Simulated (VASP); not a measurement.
# TeWSe (r.ap) in VASP: single point with PBEsol

Aim: the single point of TeWSe (r.ap) with PBEsol.

All numbers are computed with VASP 6.6.1; they aren't measurements. Logs are shortened: lines on timing, memory, paths and dates and some standing lists are left out, and cuts for length are marked.

## (1) The cell of the first run

The cell holds a slab with vacuum, 3 atoms: a = 3.357 Å, b = 3.357 Å, c = 21.680 Å, α = 90.00°, β = 90.00°, γ = 120.00°.

## (2) Single point, PBEsol

The input, INCAR:

```
  PREC = Accurate
  ENCUT = 400
  EDIFF = 1E-6
  ISMEAR = 0
  SIGMA = 0.04
  LREAL = F
  LASPH = T
  NELM = 120
  ALGO = Normal
  ISIF = 2
  LWAVE = F
  LCHARG = F
  LDIPOL = T
  IDIPOL = 3
  DIPOL = 0.5 0.5 0.421
  GGA = PS
  NBANDS = 20
  GGA_COMPAT = F
  NELMDL = -8
```

The input, KPOINTS:

```
Automatic mesh
0
Gamma
  12 12 1
```

The input, POSCAR:

```
TeWSe
1.0
    3.3565409011      0.0000000000      0.0000000000
   -1.6782704506      2.9068496892      0.0000000000
    0.0000000000      0.0000000000     21.6800000000
Se W Te
1 1 1
Direct
    0.6666666667      0.3333333333      0.3425750613
    0.3333333333      0.6666666667      0.4175731279
    0.6666666667      0.3333333333      0.5041499055
```

Potentials or basis: VASP PAW PBE potentials, release 64 (Se, W_sv, Te).

Started as:

```
> cat potpaw_PBE.64/Se/POTCAR potpaw_PBE.64/W_sv/POTCAR potpaw_PBE.64/Te/POTCAR > POTCAR
> mpirun -np 1 vasp_std > vasp.out
```

OUTCAR:

```text
PREC = Accurate
   ENCUT = 400
   EDIFF = 1E-6
   ISMEAR = 0
   LREAL = F
   LASPH = T
   NELM = 120
   ISIF = 2
   GGA = PS
   NELMDL = -8

 ion  position               nearest neighbor table
   1  0.667  0.333  0.343-   2 2.53   2 2.53   2 2.53
   2  0.333  0.667  0.418-   1 2.53   1 2.53   1 2.53   3 2.70   3 2.70   3 2.70
   3  0.667  0.333  0.504-   2 2.70   2 2.70   2 2.70

  LATTYP: Found a hexagonal cell.
 ALAT       =     3.3565409011
 C/A-ratio  =     6.4590304837

  Lattice vectors:

 A1 = (   3.3565409011,   0.0000000000,   0.0000000000)
 A2 = (  -1.6782704506,   2.9068496892,   0.0000000000)
 A3 = (   0.0000000000,   0.0000000000,  21.6800000000)

Analysis of symmetry for initial positions (statically):
=====================================================================
 Subroutine PRICEL returns:
 Original cell was already a primitive cell.

 Routine SETGRP: Setting up the symmetry group for a
 hexagonal supercell.

 Subroutine GETGRP returns: Found  6 space group operations
 (whereof  6 operations were pure point group operations)
 out of a pool of 24 trial point group operations.

The static configuration has the point symmetry C_3v.

Analysis of symmetry for dynamics (positions and initial velocities):
=====================================================================
 Subroutine PRICEL returns:
 Original cell was already a primitive cell.

 Routine SETGRP: Setting up the symmetry group for a
 hexagonal supercell.

 Subroutine GETGRP returns: Found  6 space group operations
 (whereof  6 operations were pure point group operations)
 out of a pool of 24 trial point group operations.

The dynamic configuration has the point symmetry C_3v.

 Subroutine INISYM returns: Found  6 space group operations
 (whereof  6 operations are pure point group operations),
 and found     1 'primitive' translations

----------------------------------------------------------------------------------------

                                     Primitive cell

  volume of cell :     211.5309

  direct lattice vectors                    reciprocal lattice vectors
     3.356540901  0.000000000  0.000000000     0.297925760  0.172007518  0.000000000
    -1.678270451  2.906849689  0.000000000     0.000000000  0.344015036  0.000000000
     0.000000000  0.000000000 21.680000000     0.000000000  0.000000000  0.046125461

  length of vectors
     3.356540901  3.356540901 21.680000000     0.344015036  0.344015036  0.046125461

  position of ions in fractional coordinates (direct lattice)
     0.666666667  0.333333333  0.342575061
     0.333333333  0.666666667  0.417573128
     0.666666667  0.333333333  0.504149906

  ion indices of the primitive-cell ions
   primitive index   ion index
                 1           1
                 2           2
                 3           3

----------------------------------------------------------------------------------------

 KPOINTS: Automatic mesh

Automatic generation of k-mesh.
 Grid dimensions read from file:
 generate k-points for:   12   12    1

 Generating k-lattice:

  Cartesian coordinates                     Fractional coordinates (reciprocal lattice)
     0.024827147  0.014333960  0.000000000     0.083333333  0.000000000  0.000000000
     0.000000000  0.028667920  0.000000000     0.000000000  0.083333333  0.000000000
     0.000000000  0.000000000  0.046125461     0.000000000  0.000000000  1.000000000

  Length of vectors
     0.028667920  0.028667920  0.046125461

  Shift w.r.t. Gamma in fractional coordinates (k-lattice)
     0.000000000  0.000000000  0.000000000

 Subroutine IBZKPT returns following result:
 ===========================================

 Found     19 irreducible k-points:

 Following reciprocal coordinates:
            Coordinates               Weight
  0.000000  0.000000  0.000000      1.000000
  0.083333 -0.000000  0.000000      6.000000
  0.166667 -0.000000  0.000000      6.000000
  0.250000 -0.000000  0.000000      6.000000
  0.333333 -0.000000  0.000000      6.000000
  0.416667 -0.000000  0.000000      6.000000
[... 11 lines left out ...]
  0.333333  0.250000  0.000000     12.000000
  0.333333  0.333333  0.000000      2.000000
   k-points           NKPTS =     19   k-points in BZ     NKDIM =     19   number of bands    NBANDS=     20
   number of dos      NEDOS =    301   number of ions     NIONS =      3
   total plane-waves  NPLWV =  82944
   dimension x,y,z NGX =    24 NGY =   24 NGZ =  144
   dimension x,y,z NGXF=    48 NGYF=   48 NGZF=  288
   ions per type =               1   1   1
   NGX,Y,Z   is equivalent  to a cutoff of  11.89, 11.89, 11.04 a.u.
   NGXF,Y,Z  is equivalent  to a cutoff of  23.77, 23.77, 22.08 a.u.
 SYSTEM =  unknown system
   PREC   = accura    normal or accurate (medium, high low for compatibility)
   ISTART =      0    job   : 0-new  1-cont  2-samecut
   ICHARG =      2    charge: 1-file 2-atom 10-const
   ISPIN  =      1    spin polarized calculation?
   LNONCOLLINEAR =      F non collinear calculations
   LSORBIT =      F    spin-orbit coupling
   LASPH  =      T    aspherical Exc in radial PAW
   ENCUT  =  400.0 eV  29.40 Ry    5.42 a.u.   5.47  5.47 35.35*2*pi/ulx,y,z
   NELM   =    120;   NELMIN=  2; NELMDL= -8     # of ELM steps
   EDIFF  = 0.1E-05   stopping-criterion for ELM
   LREAL  =      F    real-space projection
   EDIFFG = 0.1E-04   stopping-criterion for IOM
   NSW    =      0    number of steps for IOM
   IBRION =     -1    ionic relax: 0-MD 1-quasi-New 2-CG
   NFREE  =      0    steps in history (QN), initial steepest desc. (CG)
   ISIF   =      2    stress and relaxation
   ISYM   =      2    0-nonsym 1-usesym 2-fastsym
   POTIM  = 0.5000    time-step for ionic-motion
   TEBEG  =    0.0;   TEEND  =   0.0 temperature during run
   PSTRESS=    0.0 pullay stress
   NELECT =      26.0000    total number of electrons
   NUPDOWN=      -1.0000    fix difference up-down
   EMIN   =  10.00;   EMAX   =-10.00  energy-range for DOS
   EFERMI =   0.00;   METHOD = LEGACY
   ISMEAR =     0;   SIGMA  =   0.04  broadening in eV -4-tet -1-fermi 0-gaus
   EFERMI_NEDOS =   21; number of points for ismear=-14 and -15
   IALGO  =     38    algorithm
   IMIX   =      4    mixing-type and parameters
     AMIX     =   0.40;   BMIX     =  1.00
     AMIX_MAG =   1.60;   BMIX_MAG =  1.00
  volume/ion in A,a.u.               =      70.51       475.83
  Fermi-wavevector in a.u.,A,eV,Ry     =   0.813969  1.538179  9.014485  0.662546
  Thomas-Fermi vector in A             =   1.923791
   LORBIT       =      0    0 simple, 1 ext, 2 COOP (PROOUT), +10 PAW based schemes
   GGA     = PS    functional components
   LHFCALC =     F    Hartree Fock is set to
   AEXX    =    0.0000 exact exchange contribution
   IVDW    =     0    specifies the selected vdW correction
   LEPSILON=     F    determine dielectric tensor
   LRPA    =     F    only Hartree local field effects (RPA)
 non-spin polarized calculation
 Gauss-broadening in eV      SIGMA  =   0.04
  energy-cutoff  :      400.00
  volume of cell :      211.53
 maximum number of plane-waves:      3915
 NGX is ok and might be reduce to    24
   NGX = 11   NGY = 11   NGZ = 71

 number of electron      26.0000002 magnetization

 dipolmoment           0.000000      0.000000     -0.036486 electrons x Angstroem

 Free energy of the ion-electron system (eV)
  ---------------------------------------------------
  ext. energy  EPLUGINS =         0.00000000
  ---------------------------------------------------
  free energy    TOTEN  =       -22.04341719 eV

  energy without entropy =      -22.04341719  energy(sigma->0) =      -22.04341719

 E-fermi :  -0.8487     XC(G=0):  -3.8900

 val. band max:       -1.1932453863   @ k =   0.3333   0.3333   0.0000
 cond. band min:       0.3096590156   @ k =   0.1667   0.1667   0.0000
 fundamental gap:      1.5029044019
 Fermi energy:        -0.8487292737

 k-point     1 :       0.0000    0.0000    0.0000
  band No.  band energies     occupation
      1     -74.9811      2.00000
      2     -39.2559      2.00000
      3     -39.1158      2.00000
      4     -39.1158      2.00000
      5     -15.4287      2.00000
      6     -13.9595      2.00000
[... 12 lines left out ...]
     19       3.6752      0.00000
     20       3.8667      0.00000

 k-point     2 :       0.0833   -0.0000    0.0000
  band No.  band energies     occupation
      1     -74.9806      2.00000
      2     -39.2534      2.00000
      3     -39.1286      2.00000
      4     -39.1188      2.00000
      5     -15.3311      2.00000
      6     -13.8813      2.00000
[... 12 lines left out ...]
     19       3.8827      0.00000
     20       4.0403      0.00000

 k-point     3 :       0.1667   -0.0000    0.0000
  band No.  band energies     occupation
      1     -74.9792      2.00000
      2     -39.2466      2.00000
      3     -39.1633      2.00000
      4     -39.1270      2.00000
      5     -15.0559      2.00000
      6     -13.6471      2.00000
[... 12 lines left out ...]
     19       4.2752      0.00000
     20       4.4359      0.00000

 k-point     4 :       0.2500   -0.0000    0.0000
  band No.  band energies     occupation
      1     -74.9773      2.00000
      2     -39.2374      2.00000
      3     -39.2104      2.00000
      4     -39.1382      2.00000
      5     -14.6584      2.00000
      6     -13.2605      2.00000
[... 12 lines left out ...]
     19       4.8115      0.00000
     20       4.9673      0.00000

 k-point     5 :       0.3333   -0.0000    0.0000
  band No.  band energies     occupation
      1     -74.9753      2.00000
      2     -39.2571      2.00000
      3     -39.2280      2.00000
      4     -39.1494      2.00000
      5     -14.2353      2.00000
      6     -12.7453      2.00000
[... 12 lines left out ...]
     19       4.8350      0.00000
     20       5.3735      0.00000

 k-point     6 :       0.4167   -0.0000    0.0000
  band No.  band energies     occupation
      1     -74.9739      2.00000
      2     -39.2910      2.00000
      3     -39.2212      2.00000
      4     -39.1575      2.00000
      5     -13.9079      2.00000
      6     -12.2138      2.00000
[... 12 lines left out ...]
     19       5.0212      0.00000
     20       5.4789      0.00000

 k-point     7 :       0.5000   -0.0000    0.0000
  band No.  band energies     occupation
      1     -74.9734      2.00000
      2     -39.3033      2.00000
      3     -39.2187      2.00000
      4     -39.1605      2.00000
      5     -13.7836      2.00000
      6     -11.9585      2.00000
[... 12 lines left out ...]
     19       5.2903      0.00000
     20       5.6871      0.00000
[... 162 lines left out ...]
 k-point    15 :       0.3333    0.1667    0.0000
  band No.  band energies     occupation
      1     -74.9734      2.00000
      2     -39.2799      2.00000
      3     -39.2187      2.00000
      4     -39.1845      2.00000
      5     -13.7960      2.00000
      6     -12.0201      2.00000
[... 12 lines left out ...]
     19       5.7253      0.00000
     20       6.4370      0.00000

 k-point    16 :       0.4167    0.1667    0.0000
  band No.  band energies     occupation
      1     -74.9730      2.00000
      2     -39.2881      2.00000
      3     -39.2165      2.00000
      4     -39.1896      2.00000
      5     -13.6884      2.00000
      6     -11.7863      2.00000
[... 12 lines left out ...]
     19       6.0462      0.00000
     20       6.5968      0.00000

 k-point    17 :       0.2500    0.2500    0.0000
  band No.  band energies     occupation
      1     -74.9734      2.00000
      2     -39.2688      2.00000
      3     -39.2187      2.00000
      4     -39.1957      2.00000
      5     -13.8002      2.00000
      6     -12.0393      2.00000
[... 12 lines left out ...]
     19       5.7833      0.00000
     20       6.0240      0.00000

 k-point    18 :       0.3333    0.2500    0.0000
  band No.  band energies     occupation
      1     -74.9727      2.00000
      2     -39.2711      2.00000
      3     -39.2153      2.00000
      4     -39.2145      2.00000
      5     -13.6330      2.00000
      6     -11.6848      2.00000
[... 12 lines left out ...]
     19       5.3352      0.00000
     20       6.6071      0.00000

 k-point    19 :       0.3333    0.3333    0.0000
  band No.  band energies     occupation
      1     -74.9725      2.00000
      2     -39.2566      2.00000
      3     -39.2369      2.00000
      4     -39.2140      2.00000
      5     -13.5729      2.00000
      6     -11.5506      2.00000
[... 12 lines left out ...]
     19       4.7649      0.00000
     20       7.0011      0.00000

------------------------ aborting loop because EDIFF is reached ----------------------------------------

 vacuum level on the upper side and lower side of the slab       (xc-potential included)        -0.474         0.173

  FORCE on cell =-STRESS in cart. coord.  units (eV):
  Direction    XX          YY          ZZ          XY          YZ          ZX
  --------------------------------------------------------------------------------------
  -------------------------------------------------------------------------------------
  Total        0.7511785      0.7511785      0.2692229     -0.0000000     -0.0000000      0.0000000
  in kB        5.6895762      5.6895762      2.0391482     -0.0000000     -0.0000000      0.0000000
  external PRESSURE =       4.4727669 kB  Pullay stress =       0.0000000 kB

 VOLUME and BASIS-vectors are now :
 -----------------------------------------------------------------------------
  energy-cutoff  :      400.00
  volume of cell :      211.53
      direct lattice vectors                 reciprocal lattice vectors
     3.356540901  0.000000000  0.000000000     0.297925760  0.172007518  0.000000000
    -1.678270451  2.906849689  0.000000000     0.000000000  0.344015036  0.000000000
     0.000000000  0.000000000 21.680000000     0.000000000  0.000000000  0.046125461

 POSITION                                       TOTAL-FORCE (eV/Angst)
 -----------------------------------------------------------------------------------
      1.67827      0.96895      7.42703        -0.000000     -0.000000     -0.092539
     -0.00000      1.93790      9.05299        -0.000000     -0.000000      0.017586
      1.67827      0.96895     10.92997         0.000000      0.000000      0.074953
 -----------------------------------------------------------------------------------
    total drift:                                0.000000     -0.000000      0.000190

  FREE ENERGIE OF THE ION-ELECTRON SYSTEM (eV)
  ---------------------------------------------------
  free  energy   TOTEN  =       -22.0434171860 eV

  energy  without entropy=      -22.0434171860  energy(sigma->0) =      -22.04341719

 vacuum level on the upper side and lower side of the slab         3.308         3.973
```

Wall time 79 s (1 thread of AMD EPYC 7R13 (Zen 3), shared host); peak memory 0.26 GiB.

Results:

| Quantity | Value |
| --- | --- |
| Free energy | -22.0434 eV |
| Largest force | 0.093 eV/Å |
| Band gap on the k mesh | 1.50 eV, indirect (least direct gap 1.59 eV) |

Forces in eV/Å, atoms in the order of the input:
```
Se   0.000  0.000 -0.093
W    0.000  0.000  0.018
Te   0.000  0.000  0.075
```

Levels at points of the mesh, in eV from the valence-band top:
```tsv
k point	band 11	band 12	band 13	band 14	band 15	band 16
(0.00, 0.00, 0.00)	-0.72	-0.72	-0.33	3.08	3.08	3.96
(0.50, 0.00, 0.00)	-2.03	-0.93	-0.41	2.36	2.38	3.41
```

Caveat: the PAW data sets were made with another functional, which shifts forces and pressure a little; spin-orbit coupling is left out, which moves the levels of the heavy elements.
